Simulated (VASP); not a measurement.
# SnO2 (I4_1/amd) in VASP: further runs

SnO2 is run at these levels: r2SCAN; tasks: single point.

Program: VASP 6.6.1. These are calculated values, not measurements. Logs are shortened: lines on timing, memory, paths and dates and some standing lists are left out, and cuts for length are marked.

**1. The cell of the first run**

It takes space group I4_1/amd (No. 141, tetragonal). The conventional cell has a = 4.112 Å, b = 4.112 Å, c = 9.652 Å, α = 90.00°, β = 90.00°, γ = 90.00°. Within 2.6 Å of Sn (site symmetry -4m2) lie 6 O at 1.97 to 2.10 Å. O (site symmetry 2mm) has 3 Sn at 1.97 to 2.10 Å and 2 O at 2.56 Å within 2.6 Å.

**2. Single point, r2SCAN**

The input, POSCAR:

```
SnO2
1.0
   -2.0558980457      2.0558980457      4.8262104350
    2.0558980457     -2.0558980457      4.8262104350
    2.0558980457      2.0558980457     -4.8262104350
Sn O
2 4
Direct
    0.7500000000      0.2500000000      0.5000000000
    0.0000000000      0.0000000000      0.0000000000
    0.7963663280      0.7963663280      0.0000000000
    0.9536336720      0.4536336720      0.5000000000
    0.2036336720      0.2036336720      0.0000000000
    0.5463663280      0.0463663280      0.5000000000
```

The input, INCAR.step1:

```
SYSTEM = SnO2
PREC = Accurate
ENCUT = 520
ISMEAR = 0
SIGMA = 0.05
LREAL = .False.
LASPH = .True.
NELM = 80
NBANDS = 35
GGA = PE
ALGO = Normal
EDIFF = 1E-4
LWAVE = .True.
LCHARG = .False.
```

The input, INCAR.step2:

```
SYSTEM = SnO2
PREC = Accurate
ENCUT = 520
EDIFF = 1E-6
ISMEAR = 0
SIGMA = 0.05
LREAL = .False.
LASPH = .True.
NELM = 80
ALGO = Normal
ISIF = 2
LWAVE = .False.
LCHARG = .True.
METAGGA = R2SCAN
LMIXTAU = .True.
LELF = .True.
LVHAR = .True.
NBANDS = 35
ISTART = 1
```

The input, KPOINTS:

```
regular mesh
0
Gamma
  10 10 10
  0 0 0
```

Potentials or basis: VASP PAW PBE potentials, release 64 (Sn_d, O).

The run is started by

```console
cat potpaw_PBE.64/Sn_d/POTCAR potpaw_PBE.64/O/POTCAR > POTCAR
cp INCAR.step1 INCAR
mpirun -np 1 vasp_std > vasp.out
cp INCAR.step2 INCAR
mpirun -np 1 vasp_std > vasp.out
```

OUTCAR:

```text
SYSTEM = SnO2
   PREC = Accurate
   ENCUT = 520
   EDIFF = 1E-6
   ISMEAR = 0
   LREAL = .False.
   LASPH = .True.
   NELM = 80
   ISIF = 2
   METAGGA = R2SCAN
   ISTART = 1

 ion  position               nearest neighbor table
   1  0.750  0.250  0.500-   4 1.97   6 1.97   5 2.10   3 2.10   3 2.10   5 2.10   2 3.17   2 3.17
                             2 3.17   2 3.17
   2  0.000  0.000  0.000-   3 1.97   5 1.97   4 2.10   6 2.10   6 2.10   4 2.10   1 3.17   1 3.17
                             1 3.17   1 3.17
   3  0.796  0.796  0.000-   2 1.97   1 2.10   1 2.10
   4  0.954  0.454  0.500-   1 1.97   2 2.10   2 2.10
   5  0.204  0.204  0.000-   2 1.97   1 2.10   1 2.10
   6  0.546  0.046  0.500-   1 1.97   2 2.10   2 2.10

  LATTYP: Found a body centered tetragonal cell.
 ALAT       =     4.1117960914
 C/A-ratio  =     2.3474950254

  Lattice vectors:

 A1 = (  -2.0558980457,   2.0558980457,   4.8262104350)
 A2 = (   2.0558980457,  -2.0558980457,   4.8262104350)
 A3 = (   2.0558980457,   2.0558980457,  -4.8262104350)

Analysis of symmetry for initial positions (statically):
=====================================================================
 Subroutine PRICEL returns:
 Original cell was already a primitive cell.

 Routine SETGRP: Setting up the symmetry group for a
 body centered tetragonal supercell.

 Subroutine GETGRP returns: Found 16 space group operations
 (whereof  8 operations were pure point group operations)
 out of a pool of 16 trial point group operations.

The static configuration has the point symmetry D_2d.
 The point group associated with its full space group is D_4h.

Analysis of symmetry for dynamics (positions and initial velocities):
=====================================================================
 Subroutine PRICEL returns:
 Original cell was already a primitive cell.

 Routine SETGRP: Setting up the symmetry group for a
 body centered tetragonal supercell.

 Subroutine GETGRP returns: Found 16 space group operations
 (whereof  8 operations were pure point group operations)
 out of a pool of 16 trial point group operations.

The dynamic configuration has the point symmetry D_2d.
 The point group associated with its full space group is D_4h.

 Subroutine INISYM returns: Found 16 space group operations
 (whereof  8 operations are pure point group operations),
 and found     1 'primitive' translations

----------------------------------------------------------------------------------------

                                     Primitive cell

  volume of cell :      81.5961

  direct lattice vectors                    reciprocal lattice vectors
    -2.055898046  2.055898046  4.826210435     0.000000000  0.243202722  0.103600953
     2.055898046 -2.055898046  4.826210435     0.243202722  0.000000000  0.103600953
     2.055898046  2.055898046 -4.826210435     0.243202722  0.243202722  0.000000000

  length of vectors
     5.634335871  5.634335871  5.634335871     0.264349619  0.264349619  0.343940587

  position of ions in fractional coordinates (direct lattice)
     0.750000000  0.250000000  0.500000000
     0.000000000  0.000000000  0.000000000
     0.796366328  0.796366328  0.000000000
     0.953633672  0.453633672  0.500000000
     0.203633672  0.203633672  0.000000000
     0.546366328  0.046366328  0.500000000

  ion indices of the primitive-cell ions
   primitive index   ion index
                 1           1
                 2           2
                 3           3
                 4           4
                 5           5
                 6           6

----------------------------------------------------------------------------------------

 KPOINTS: regular mesh

Automatic generation of k-mesh.
 Grid dimensions read from file:
 generate k-points for:   10   10   10

 Generating k-lattice:

  Cartesian coordinates                     Fractional coordinates (reciprocal lattice)
     0.000000000  0.024320272  0.010360095     0.100000000 -0.000000000  0.000000000
     0.024320272  0.000000000  0.010360095    -0.000000000  0.100000000  0.000000000
     0.024320272  0.024320272  0.000000000     0.000000000  0.000000000  0.100000000

  Length of vectors
     0.026434962  0.026434962  0.034394059

  Shift w.r.t. Gamma in fractional coordinates (k-lattice)
     0.000000000  0.000000000  0.000000000

 Subroutine IBZKPT returns following result:
 ===========================================

 Found    102 irreducible k-points:

 Following reciprocal coordinates:
            Coordinates               Weight
  0.000000  0.000000  0.000000      1.000000
  0.100000 -0.000000  0.000000      8.000000
  0.200000 -0.000000  0.000000      8.000000
  0.300000  0.000000 -0.000000      8.000000
  0.400000  0.000000  0.000000      8.000000
  0.500000  0.000000 -0.000000      4.000000
[... 16 lines left out ...]
  0.300000  0.300000 -0.000000      8.000000
  0.400000  0.300000  0.000000     16.000000
 [... further k-points ...]
   k-points           NKPTS =    102   k-points in BZ     NKDIM =    102   number of bands    NBANDS=     35
   number of dos      NEDOS =    301   number of ions     NIONS =      6
   total plane-waves  NPLWV =  74088
   dimension x,y,z NGX =    42 NGY =   42 NGZ =   42
   dimension x,y,z NGXF=    84 NGYF=   84 NGZF=   84
   ions per type =               2   4
   NGX,Y,Z   is equivalent  to a cutoff of  12.39, 12.39, 12.39 a.u.
   NGXF,Y,Z  is equivalent  to a cutoff of  24.78, 24.78, 24.78 a.u.
 SYSTEM =  SnO2
   PREC   = accura    normal or accurate (medium, high low for compatibility)
   ISTART =      1    job   : 0-new  1-cont  2-samecut
   ICHARG =      0    charge: 1-file 2-atom 10-const
   ISPIN  =      1    spin polarized calculation?
   LNONCOLLINEAR =      F non collinear calculations
   LSORBIT =      F    spin-orbit coupling
   LASPH  =      T    aspherical Exc in radial PAW
   ENCUT  =  520.0 eV  38.22 Ry    6.18 a.u.  10.48 10.48 10.48*2*pi/ulx,y,z
   NELM   =     80;   NELMIN=  2; NELMDL=  0     # of ELM steps
   EDIFF  = 0.1E-05   stopping-criterion for ELM
   LREAL  =      F    real-space projection
   EDIFFG = 0.1E-04   stopping-criterion for IOM
   NSW    =      0    number of steps for IOM
   IBRION =     -1    ionic relax: 0-MD 1-quasi-New 2-CG
   NFREE  =      0    steps in history (QN), initial steepest desc. (CG)
   ISIF   =      2    stress and relaxation
   ISYM   =      2    0-nonsym 1-usesym 2-fastsym
   POTIM  = 0.5000    time-step for ionic-motion
   TEBEG  =    0.0;   TEEND  =   0.0 temperature during run
   PSTRESS=    0.0 pullay stress
   NELECT =      52.0000    total number of electrons
   NUPDOWN=      -1.0000    fix difference up-down
   EMIN   =  10.00;   EMAX   =-10.00  energy-range for DOS
   EFERMI =   0.00;   METHOD = LEGACY
   ISMEAR =     0;   SIGMA  =   0.05  broadening in eV -4-tet -1-fermi 0-gaus
   EFERMI_NEDOS =   21; number of points for ismear=-14 and -15
   IALGO  =     38    algorithm
   IMIX   =      4    mixing-type and parameters
     AMIX     =   0.40;   BMIX     =  1.00
     AMIX_MAG =   1.60;   BMIX_MAG =  1.00
  volume/ion in A,a.u.               =      13.60        91.77
  Fermi-wavevector in a.u.,A,eV,Ry     =   1.408811  2.662267 27.004152  1.984749
  Thomas-Fermi vector in A             =   2.530931
   LORBIT       =      0    0 simple, 1 ext, 2 COOP (PROOUT), +10 PAW based schemes
   METAGGA = R2SCAN    functional components
   LHFCALC =     F    Hartree Fock is set to
   AEXX    =    0.0000 exact exchange contribution
   IVDW    =     0    specifies the selected vdW correction
   LEPSILON=     F    determine dielectric tensor
   LRPA    =     F    only Hartree local field effects (RPA)
 non-spin polarized calculation
 Gauss-broadening in eV      SIGMA  =   0.05
  energy-cutoff  :      520.00
  volume of cell :       81.60
 maximum number of plane-waves:      2217
 NGX is ok and might be reduce to    42

 number of electron      52.0000005 magnetization

 Free energy of the ion-electron system (eV)
  ---------------------------------------------------
  ext. energy  EPLUGINS =         0.00000000
  ---------------------------------------------------
  free energy    TOTEN  =       -83.78509643 eV

  energy without entropy =      -83.78509643  energy(sigma->0) =      -83.78509643

 E-fermi :   3.9188     XC(G=0): -11.0433

 val. band max:        3.5961286490   @ k =   0.3000   0.3000   0.2000
 cond. band min:       6.3056487512   @ k =   0.0000   0.0000   0.0000
 fundamental gap:      2.7095201022
 Fermi energy:         3.9188005623

 k-point     1 :       0.0000    0.0000    0.0000
  band No.  band energies     occupation
      1     -17.6705      2.00000
      2     -17.2492      2.00000
      3     -17.0674      2.00000
      4     -16.9640      2.00000
      5     -16.3459      2.00000
      6     -16.3458      2.00000
[... 27 lines left out ...]
     34      16.6535      0.00000
     35      16.6535      0.00000

 k-point     2 :       0.1000   -0.0000    0.0000
  band No.  band energies     occupation
      1     -17.6658      2.00000
      2     -17.2151      2.00000
      3     -17.1200      2.00000
      4     -16.8933      2.00000
      5     -16.3491      2.00000
      6     -16.3437      2.00000
[... 27 lines left out ...]
     34      16.4582      0.00000
     35      16.4953      0.00000

 k-point     3 :       0.2000   -0.0000    0.0000
  band No.  band energies     occupation
      1     -17.6527      2.00000
      2     -17.2047      2.00000
      3     -17.1025      2.00000
      4     -16.7813      2.00000
      5     -16.3569      2.00000
      6     -16.3383      2.00000
[... 27 lines left out ...]
     34      16.1664      0.00000
     35      16.7438      0.00000
[... 723 lines left out ...]
 k-point    23 :       0.3000    0.3000   -0.0000
  band No.  band energies     occupation
      1     -17.5188      2.00000
      2     -17.3418      2.00000
      3     -16.7056      2.00000
      4     -16.4693      2.00000
      5     -16.3977      2.00000
      6     -16.2953      2.00000
[... 27 lines left out ...]
     34      16.2037      0.00000
     35      16.9383      0.00000

 k-point    24 :       0.4000    0.3000    0.0000
  band No.  band energies     occupation
      1     -17.4657      2.00000
      2     -17.3252      2.00000
      3     -16.6407      2.00000
      4     -16.4722      2.00000
      5     -16.3849      2.00000
      6     -16.2800      2.00000
[... 27 lines left out ...]
     34      16.2760      0.00000
     35      17.1046      0.00000

 [... further k-points ...]

------------------------ aborting loop because EDIFF is reached ----------------------------------------

  FORCE on cell =-STRESS in cart. coord.  units (eV):
  Direction    XX          YY          ZZ          XY          YZ          ZX
  --------------------------------------------------------------------------------------
  -------------------------------------------------------------------------------------
  Total       -1.2188382     -1.2188382     10.8868763      0.0000000      0.0000000      0.0000000
  in kB      -23.9324547    -23.9324547    213.7688786      0.0000000      0.0000000      0.0000000
  external PRESSURE =      55.3013230 kB  Pullay stress =       0.0000000 kB

 VOLUME and BASIS-vectors are now :
 -----------------------------------------------------------------------------
  energy-cutoff  :      520.00
  volume of cell :       81.60
      direct lattice vectors                 reciprocal lattice vectors
    -2.055898046  2.055898046  4.826210435     0.000000000  0.243202722  0.103600953
     2.055898046 -2.055898046  4.826210435     0.243202722  0.000000000  0.103600953
     2.055898046  2.055898046 -4.826210435     0.243202722  0.243202722  0.000000000

 POSITION                                       TOTAL-FORCE (eV/Angst)
 -----------------------------------------------------------------------------------
     -0.00000      2.05590      2.41311        -0.000000     -0.000000      0.000000
      0.00000      0.00000      0.00000        -0.000000     -0.000000      0.000000
      0.00000      0.00000      7.68686        -0.000000      0.000000     -1.379015
      0.00000      2.05590      4.37866         0.000000     -0.000000      1.379015
      0.00000      0.00000      1.96556        -0.000000      0.000000      1.379015
      0.00000      2.05590      0.44755         0.000000     -0.000000     -1.379015
 -----------------------------------------------------------------------------------
    total drift:                               -0.000000      0.000000      0.000000

  FREE ENERGIE OF THE ION-ELECTRON SYSTEM (eV)
  ---------------------------------------------------
  free  energy   TOTEN  =       -83.7850964346 eV

  energy  without entropy=      -83.7850964346  energy(sigma->0) =      -83.78509643
```

Wall time 55 min (1 thread of Oxide Virtual Turin-like, shared host); peak memory 0.39 GiB.

What came out:

| Quantity | Value |
| --- | --- |
| Free energy | -83.7851 eV |
| Pressure | 5.5 GPa |
| Largest force | 1.379 eV/Å |
| Band gap on the k mesh | 2.71 eV (least direct gap 3.19 eV) |

Forces on the atoms (eV/Å):
```
Sn   0.000  0.000  0.000
Sn   0.000  0.000  0.000
O    0.000  0.000 -1.379
O    0.000  0.000  1.379
O    0.000  0.000  1.379
O    0.000  0.000 -1.379
```

Caveat: the stress differs along the axes, from -2 to 21 GPa; the PAW data sets were made with another functional, which shifts forces and pressure a little; spin-orbit coupling is left out, which moves the levels of the heavy elements. A k mesh can miss the band edges.

**3. Single point, r2SCAN**

Edit POSCAR of step 2 so:

```diff
@@ -2,5 +2,5 @@
 1.0
-   -2.0558980457      2.0558980457      4.8262104350
-    2.0558980457     -2.0558980457      4.8262104350
-    2.0558980457      2.0558980457     -4.8262104350
+   -1.9370163555      1.9370163555      5.4367933527
+    1.9370163555     -1.9370163555      5.4367933527
+    1.9370163555      1.9370163555     -5.4367933527
 Sn O
```

The input, INCAR.step1:

```
SYSTEM = SnO2
  PREC = Accurate
  ENCUT = 520
  ISMEAR = 0
  SIGMA = 0.05
  LREAL = .False.
  LASPH = .True.
  NELM = 80
  NBANDS = 35
  GGA = PE
  ALGO = Normal
  EDIFF = 1E-4
  LWAVE = .True.
  LCHARG = .False.
```

The input, INCAR.step2:

```
SYSTEM = SnO2
  PREC = Accurate
  ENCUT = 520
  EDIFF = 1E-6
  ISMEAR = 0
  SIGMA = 0.05
  LREAL = .False.
  LASPH = .True.
  NELM = 80
  ALGO = Normal
  ISIF = 2
  LWAVE = .False.
  LCHARG = .False.
  METAGGA = R2SCAN
  LMIXTAU = .True.
  NBANDS = 35
  ISTART = 1
```

The input, KPOINTS:

```
Automatic mesh
0
Gamma
  10 10 10
  0 0 0
```

Potentials or basis: VASP PAW PBE potentials, release 64 (Sn_d, O).

The run is started by

```console
cat potpaw_PBE.64/Sn_d/POTCAR potpaw_PBE.64/O/POTCAR > POTCAR
cp INCAR.step1 INCAR
mpirun -np 1 vasp_std > vasp.out
cp INCAR.step2 INCAR
mpirun -np 1 vasp_std > vasp.out
```

Run time: 87 min. Hardware: 1 thread of Oxide Virtual Turin-like, shared host; peak memory 0.45 GiB.

The run converged. Its results:

```
Free energy            : -83.8146 eV
Pressure               : 1.5 GPa
Largest force          : 0.864 eV/Å
Band gap on the k mesh : 2.12 eV (least direct gap 2.52 eV)
```

Forces on the atoms (eV/Å):
```
Sn   0.000  0.000  0.000
Sn   0.000  0.000  0.000
O    0.000  0.000  0.864
O    0.000  0.000 -0.864
O    0.000  0.000 -0.864
O    0.000  0.000  0.864
```

Stress tensor (GPa, compression positive):
```
 7.19  0.00  0.00
 0.00  7.19  0.00
 0.00  0.00 -9.85
```

Levels at points of the mesh, in eV from the valence-band top:
```
           k point  band 22  band 23  band 24  band 25  band 26  band 27  band 28  band 29  band 30  band 31
(0.00, 0.00, 0.00)    -0.71    -0.71    -0.71    -0.39    -0.39     2.12     6.02     9.24     9.72     9.97
(0.50, 0.00, 0.00)    -1.34    -0.78    -0.77    -0.61    -0.38     5.72     6.78     8.40     9.43    10.17
(0.50, 0.50, 0.00)    -1.06    -0.71    -0.71    -0.02    -0.02     8.37     8.37     8.47     8.47     9.65
(0.50, 0.50, 0.50)    -2.80    -1.02    -1.02    -0.29    -0.29     4.68     4.68     7.91     7.91    13.14
```

Caveat: the stress differs along the axes, from -10 to 7 GPa; the PAW data sets were made with another functional, which shifts forces and pressure a little; spin-orbit coupling is left out, which moves the levels of the heavy elements. A k mesh can miss the band edges.
